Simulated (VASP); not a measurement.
# GaSbH2 in VASP: a series of runs, part 2 of 2

VASP 6.6.1. Earlier steps stand in the parts before.

## (3) Single point, PBE+D3(BJ)

Contents of INCAR:

```
SYSTEM = GaSbH2
PREC     = Accurate       ! precision mode
ENCUT    = 400            ! plane-wave cutoff, eV
EDIFF    = 1E-6           ! SCF threshold, eV
ISMEAR   = 0              ! smearing method
SIGMA    = 0.05           ! smearing width, eV
LREAL    = .False.        ! projectors in reciprocal space
LASPH    = .True.         ! aspherical terms in the spheres
NELM     = 120            ! most SCF steps
ALGO     = Normal         ! electronic algorithm
ISIF     = 2              ! what is computed and relaxed
LWAVE    = .False.        ! write WAVECAR
LCHARG   = .False.        ! write CHGCAR
LDIPOL   = .True.       
IDIPOL   = 3            
DIPOL    = 0.5 0.5 0.288
GGA      = PE             ! functional
IVDW     = 12             ! dispersion correction
NBANDS   = 18             ! bands
GGA_COMPAT= .False.      
NELMDL   = -8
```

Contents of KPOINTS:

```
Automatic mesh
0
Gamma
  6 6 1
  0 0 0
```

Contents of POSCAR:

```
GaSbH2
1.0
    4.3491655207      0.0000000000      0.0000000000
   -2.1745827604      3.7664878262      0.0000000000
    0.0000000000      0.0000000000     18.7051453226
Ga Sb H
1 1 2
Direct
    0.3333333333      0.6666666667      0.2515428371
    0.6666666667      0.3333333333      0.2138449037
    0.2372236527      0.6186127723      0.3440307579
   -0.2372236527      0.3813872277      0.3440307579
```

Potentials or basis: VASP PAW PBE potentials, release 64 (Ga_d, Sb, H).

Run with:

```
> cat potpaw_PBE.64/Ga_d/POTCAR potpaw_PBE.64/Sb/POTCAR potpaw_PBE.64/H/POTCAR > POTCAR
> mpirun -np 1 vasp_std > vasp.out
```

OUTCAR:

```text
SYSTEM = GaSbH2
   PREC = Accurate
   ENCUT = 400
   EDIFF = 1E-6
   ISMEAR = 0
   LREAL = .False.
   LASPH = .True.
   NELM = 120
   ISIF = 2
   GGA = PE
   IVDW = 12
   NELMDL = -8
 IVDW          = 12

 ion  position               nearest neighbor table
   1  0.333  0.667  0.252-   3 1.77   2 2.61   2 2.61   2 2.61
   2  0.667  0.333  0.214-   1 2.61   1 2.61   1 2.61
   3  0.237  0.619  0.344-   1 1.77
   4  0.763  0.381  0.344-

  LATTYP: Found a hexagonal cell.
 ALAT       =     4.3491655207
 C/A-ratio  =     4.3008584598

  Lattice vectors:

 A1 = (   4.3491655207,   0.0000000000,   0.0000000000)
 A2 = (  -2.1745827604,   3.7664878262,   0.0000000000)
 A3 = (   0.0000000000,   0.0000000000,  18.7051453226)

Analysis of symmetry for initial positions (statically):
=====================================================================
 Subroutine PRICEL returns:
 Original cell was already a primitive cell.

 Routine SETGRP: Setting up the symmetry group for a
 hexagonal supercell.

 Subroutine GETGRP returns: Found  2 space group operations
 (whereof  2 operations were pure point group operations)
 out of a pool of 24 trial point group operations.

The static configuration has the point symmetry C_1h.

Analysis of symmetry for dynamics (positions and initial velocities):
=====================================================================
 Subroutine PRICEL returns:
 Original cell was already a primitive cell.

 Routine SETGRP: Setting up the symmetry group for a
 hexagonal supercell.

 Subroutine GETGRP returns: Found  2 space group operations
 (whereof  2 operations were pure point group operations)
 out of a pool of 24 trial point group operations.

The dynamic configuration has the point symmetry C_1h.

 Subroutine INISYM returns: Found  2 space group operations
 (whereof  2 operations are pure point group operations),
 and found     1 'primitive' translations

----------------------------------------------------------------------------------------

                                     Primitive cell

  volume of cell :     306.4105

  direct lattice vectors                    reciprocal lattice vectors
     4.349165521  0.000000000  0.000000000     0.229929166  0.132749666  0.000000000
    -2.174582760  3.766487826  0.000000000     0.000000000  0.265499332  0.000000000
     0.000000000  0.000000000 18.705145323     0.000000000  0.000000000  0.053461226

  length of vectors
     4.349165521  4.349165521 18.705145323     0.265499332  0.265499332  0.053461226

  position of ions in fractional coordinates (direct lattice)
     0.333333333  0.666666667  0.251542837
     0.666666667  0.333333333  0.213844904
     0.237223653  0.618612772  0.344030758
     0.762776347  0.381387228  0.344030758

  ion indices of the primitive-cell ions
   primitive index   ion index
                 1           1
                 2           2
                 3           3
                 4           4

----------------------------------------------------------------------------------------

 KPOINTS: Automatic mesh

[... 30 lines left out ...]
  0.000000  0.500000  0.000000      2.000000
  0.166667  0.166667  0.000000      4.000000
 -0.166667  0.333333  0.000000      2.000000
  0.333333  0.166667  0.000000      4.000000
 -0.166667  0.500000  0.000000      4.000000
  0.500000  0.333333  0.000000      4.000000
  0.333333  0.333333  0.000000      2.000000
   k-points           NKPTS =     13   k-points in BZ     NKDIM =     13   number of bands    NBANDS=     18
   number of dos      NEDOS =    301   number of ions     NIONS =      4
   total plane-waves  NPLWV =  98784
   dimension x,y,z NGX =    28 NGY =   28 NGZ =  126
   dimension x,y,z NGXF=    56 NGYF=   56 NGZF=  252
   ions per type =               1   1   2
   NGX,Y,Z   is equivalent  to a cutoff of  10.70, 10.70, 11.20 a.u.
   NGXF,Y,Z  is equivalent  to a cutoff of  21.41, 21.41, 22.40 a.u.
 SYSTEM =  GaSbH2
   PREC   = accura    normal or accurate (medium, high low for compatibility)
   ISTART =      0    job   : 0-new  1-cont  2-samecut
   ICHARG =      2    charge: 1-file 2-atom 10-const
   ISPIN  =      1    spin polarized calculation?
   LNONCOLLINEAR =      F non collinear calculations
   LSORBIT =      F    spin-orbit coupling
   LASPH  =      T    aspherical Exc in radial PAW
   ENCUT  =  400.0 eV  29.40 Ry    5.42 a.u.   7.09  7.09 30.50*2*pi/ulx,y,z
   NELM   =    120;   NELMIN=  2; NELMDL= -8     # of ELM steps
   EDIFF  = 0.1E-05   stopping-criterion for ELM
   LREAL  =      F    real-space projection
   EDIFFG = 0.1E-04   stopping-criterion for IOM
   NSW    =      0    number of steps for IOM
   IBRION =     -1    ionic relax: 0-MD 1-quasi-New 2-CG
   NFREE  =      0    steps in history (QN), initial steepest desc. (CG)
   ISIF   =      2    stress and relaxation
   ISYM   =      2    0-nonsym 1-usesym 2-fastsym
   POTIM  = 0.5000    time-step for ionic-motion
   TEBEG  =    0.0;   TEEND  =   0.0 temperature during run
   PSTRESS=    0.0 pullay stress
   NELECT =      20.0000    total number of electrons
   NUPDOWN=      -1.0000    fix difference up-down
   EMIN   =  10.00;   EMAX   =-10.00  energy-range for DOS
   EFERMI =   0.00;   METHOD = LEGACY
   ISMEAR =     0;   SIGMA  =   0.05  broadening in eV -4-tet -1-fermi 0-gaus
   EFERMI_NEDOS =   21; number of points for ismear=-14 and -15
   IALGO  =     38    algorithm
   IMIX   =      4    mixing-type and parameters
     AMIX     =   0.40;   BMIX     =  1.00
     AMIX_MAG =   1.60;   BMIX_MAG =  1.00
  volume/ion in A,a.u.               =      76.60       516.94
  Fermi-wavevector in a.u.,A,eV,Ry     =   0.659149  1.245611  5.911425  0.434477
  Thomas-Fermi vector in A             =   1.731194
   LORBIT       =      0    0 simple, 1 ext, 2 COOP (PROOUT), +10 PAW based schemes
   GGA     = PE    functional components
   LHFCALC =     F    Hartree Fock is set to
   AEXX    =    0.0000 exact exchange contribution
   IVDW    =    12    specifies the selected vdW correction
   LEPSILON=     F    determine dielectric tensor
   LRPA    =     F    only Hartree local field effects (RPA)
 non-spin polarized calculation
 Gauss-broadening in eV      SIGMA  =   0.05
  energy-cutoff  :      400.00
  volume of cell :      306.41
 maximum number of plane-waves:      5595
   NGX = 15   NGY = 15   NGZ = 61

 number of electron      19.9999994 magnetization

 dipolmoment           0.000000      0.000000      0.101715 electrons x Angstroem

 Free energy of the ion-electron system (eV)
  ---------------------------------------------------
  ext. energy  EPLUGINS =         0.00000000
  ---------------------------------------------------
  free energy    TOTEN  =       -10.91507311 eV

  energy without entropy =      -10.91259619  energy(sigma->0) =      -10.91383465

 E-fermi :  -3.1417     XC(G=0):  -2.7239

 val. band max:       -3.1448037001   @ k =   0.0000   0.0000   0.0000
 cond. band min:      -2.7722910637   @ k =   0.0000   0.1667   0.0000
 fundamental gap:      0.3725126364
 Fermi energy:        -3.1417348254

 k-point     1 :       0.0000    0.0000    0.0000
  band No.  band energies     occupation
      1     -17.7377      2.00000
      2     -17.7371      2.00000
      3     -17.6687      2.00000
      4     -17.6168      2.00000
      5     -17.6068      2.00000
      6     -13.5589      2.00000
[... 250 lines left out ...]
      5     -17.6144      2.00000
      6     -11.8345      2.00000
[... 10 lines left out ...]
     17       4.1542      0.00000
     18       4.3207      0.00000

------------------------ aborting loop because EDIFF is reached ----------------------------------------

 vacuum level on the upper side and lower side of the slab       (xc-potential included)         0.539        -0.551

 Edisp (eV)   -0.40967

 E8    (eV) :    -0.1817

  FORCE on cell =-STRESS in cart. coord.  units (eV):
  Direction    XX          YY          ZZ          XY          YZ          ZX
  --------------------------------------------------------------------------------------
  -------------------------------------------------------------------------------------
  Total       1.25414     1.23707    -5.39971     0.01478     0.59866     1.03690
  in kB       6.55772     6.46846   -28.23435     0.07730     3.13029     5.42182
  external pressure =       -5.07 kB  Pullay stress =        0.00 kB

 VOLUME and BASIS-vectors are now :
 -----------------------------------------------------------------------------
  energy-cutoff  :      400.00
  volume of cell :      306.41
      direct lattice vectors                 reciprocal lattice vectors
     4.349165521  0.000000000  0.000000000     0.229929166  0.132749666  0.000000000
    -2.174582760  3.766487826  0.000000000     0.000000000  0.265499332  0.000000000
     0.000000000  0.000000000 18.705145323     0.000000000  0.000000000  0.053461226

 POSITION                                       TOTAL-FORCE (eV/Angst)
 -----------------------------------------------------------------------------------
     -0.00000      2.51099      4.70515        -0.020904     -0.012069      1.929990
      2.17458      1.25550      4.00000        -0.411224     -0.237420      0.788161
     -0.31350      2.33000      6.43515         0.150869      0.087104     -0.816359
      2.48808      1.43649      6.43515         0.281259      0.162385     -1.901792
 -----------------------------------------------------------------------------------
    total drift:                                0.000032     -0.000140      0.000035

  FREE ENERGIE OF THE ION-ELECTRON SYSTEM (eV)
  ---------------------------------------------------
  free  energy   TOTEN  =       -11.3247438471 eV

  energy  without entropy=      -11.3222669306  energy(sigma->0) =      -11.32350539

 vacuum level on the upper side and lower side of the slab         2.385         1.260
```

Run time: 88 s. Hardware: 1 thread of Intel Xeon 8481C, shared host; peak memory 0.32 GiB.

Results:

| Item | Value |
| --- | --- |
| Free energy | -11.3247 eV |
| Largest force | 1.930 eV/Å |
| Band gap on the k mesh | 0.04 eV (least direct gap 0.35 eV) |
| Dispersion energy per atom | -0.102 eV |

Forces on the atoms (eV/Å):
```
Ga  -0.021 -0.012  1.930
Sb  -0.411 -0.237  0.788
H    0.151  0.087 -0.816
H    0.281  0.162 -1.902
```

Caveat: spin-orbit coupling is left out, which moves the levels of the heavy elements.

## (4) Single point, PBE+D3(BJ)

Contents of INCAR:

```
PREC = Accurate ; ENCUT = 400
EDIFF = 1E-6 ; ISMEAR = 0
SIGMA = 0.05 ; LREAL = False
LASPH = True ; NELM = 120
ALGO = Normal ; ISIF = 2
LWAVE = False ; LCHARG = False
LDIPOL = True ; IDIPOL = 3
DIPOL = 0.5 0.5 0.312 ; GGA = PE
IVDW = 12 ; NBANDS = 18
GGA_COMPAT = False ; NELMDL = -8
```

Contents of KPOINTS:

```
regular mesh
0
Gamma
  6 6 1
```

Changes to POSCAR since step 3:

```diff
@@ -10,3 +10,3 @@
     0.6666666667      0.3333333333      0.2138449037
-    0.2372236527      0.6186127723      0.3440307579
-   -0.2372236527      0.3813872277      0.3440307579
+    0.1535913633      0.5767962941      0.3905420245
+   -0.1535913633      0.4232037059      0.3905420245
```

Run with:

```
> cat potpaw_PBE.64/Ga_d/POTCAR potpaw_PBE.64/Sb/POTCAR potpaw_PBE.64/H/POTCAR > POTCAR
> mpirun -np 1 vasp_std > vasp.out
```

Run time: 65 s. Hardware: 1 thread of Intel Xeon 8481C, shared host; peak memory 0.32 GiB.

The run converged. Its results:

```
Free energy                : -12.3024 eV
Largest force              : 4.510 eV/Å
Band gap on the k mesh     : 0.87 eV
Dispersion energy per atom : -0.098 eV
```

Forces in eV/Å, atoms in the order of the input:
```
Ga   0.050  0.029  0.017
Sb  -0.152 -0.088 -0.154
H   -3.803 -2.196  0.123
H    3.906  2.255  0.014
```

Levels at points of the mesh, in eV from the valence-band top:
```csv
k point,band 8,band 9,band 10,band 11,band 12,band 13
"(0.00, 0.00, 0.00)",-2.14,0.00,0.00,0.87,3.44,4.11
"(0.50, 0.00, 0.00)",-4.27,-1.34,-0.78,1.24,1.91,2.97
"(0.00, 0.50, 0.00)",-4.46,-1.34,-0.40,0.96,2.20,3.51
```

Caveat: spin-orbit coupling is left out, which moves the levels of the heavy elements.

## (5) Single point, PBE+D3(BJ)

Contents of INCAR:

```
SYSTEM = GaSbH2
ALGO = Normal ; DIPOL = 0.5 0.5 0.271
EDIFF = 1E-6 ; ENCUT = 400
GGA = PE ; GGA_COMPAT = .False.
IDIPOL = 3 ; ISIF = 2
ISMEAR = 0 ; IVDW = 12
LASPH = .True. ; LCHARG = .True.
LDIPOL = .True. ; LELF = .True.
LREAL = .False. ; LVACPOTAV = .True.
LVHAR = .True. ; LWAVE = .False.
NBANDS = 18 ; NELM = 120
NELMDL = -8 ; PREC = Accurate
SIGMA = 0.05
```

Contents of KPOINTS:

```
k-points
0
Gamma
  6 6 1
  0 0 0
```

Changes to POSCAR since step 4:

```diff
@@ -10,3 +10,3 @@
     0.6666666667      0.3333333333      0.2138449037
-    0.1535913633      0.5767962941      0.3905420245
-   -0.1535913633      0.4232037059      0.3905420245
+    0.1535913633      0.5767962941      0.3098155733
+   -0.1535913633      0.4232037059      0.3098155733
```

Run with:

```
> cat potpaw_PBE.64/Ga_d/POTCAR potpaw_PBE.64/Sb/POTCAR potpaw_PBE.64/H/POTCAR > POTCAR
> mpirun -np 1 vasp_std > vasp.out
```

It took 53 s on 1 thread of Intel Xeon 8481C, shared host; peak memory 0.32 GiB.

Results (log left out):

* Free energy: -10.9727 eV
* Largest force: 7.448 eV/Å
* Band gap on the k mesh: 0.84 eV
* Dispersion energy per atom: -0.099 eV

Forces on the atoms (eV/Å):
```
Ga   4.014  2.317 -5.831
Sb  -1.172 -0.677 -0.325
H   -1.629 -0.940  7.177
H   -1.213 -0.700 -1.021
```

Levels at points of the mesh, in eV from the valence-band top:
```csv
k point,band 7,band 8,band 9,band 10,band 11,band 12,band 13,band 14
"(0.00, 0.00, 0.00)",-6.48,-1.78,-1.00,-0.43,0.84,3.16,3.49,3.72
"(0.50, 0.00, 0.00)",-8.47,-3.40,-2.12,-1.85,1.54,3.17,5.22,6.10
"(0.00, 0.50, 0.00)",-7.22,-4.71,-1.68,-1.19,1.01,3.00,4.73,5.58
```

Caveat: spin-orbit coupling is left out, which moves the levels of the heavy elements.

## (6) Overview

| cell | gap on the mesh (eV) | largest force (eV/Å) |
| --- | --- | --- |
| as given, atomic positions A | 0.78 | 0.69 |
| as given, atomic positions B | 0.04 | 1.93 |
| as given, atomic positions C | 0.87 | 4.51 |
| as given, atomic positions D | 0.84 | 7.45 |

Alike in all rows: task single point; level PBE+D3(BJ); potentials or basis VASP PAW PBE potentials, release 64 (Ga_d, Sb, H); no spin polarisation; k mesh 6 × 6 × 1; cutoff (eV) 400; smearing gaussian 0.05 eV.

Caveats: spin-orbit coupling is left out, which moves the levels of the heavy elements.

Total energies depend on the potentials used, so only differences within one code and one set of settings carry meaning.

The gap in the log of VASP goes by the Fermi energy; the results here count the filled bands.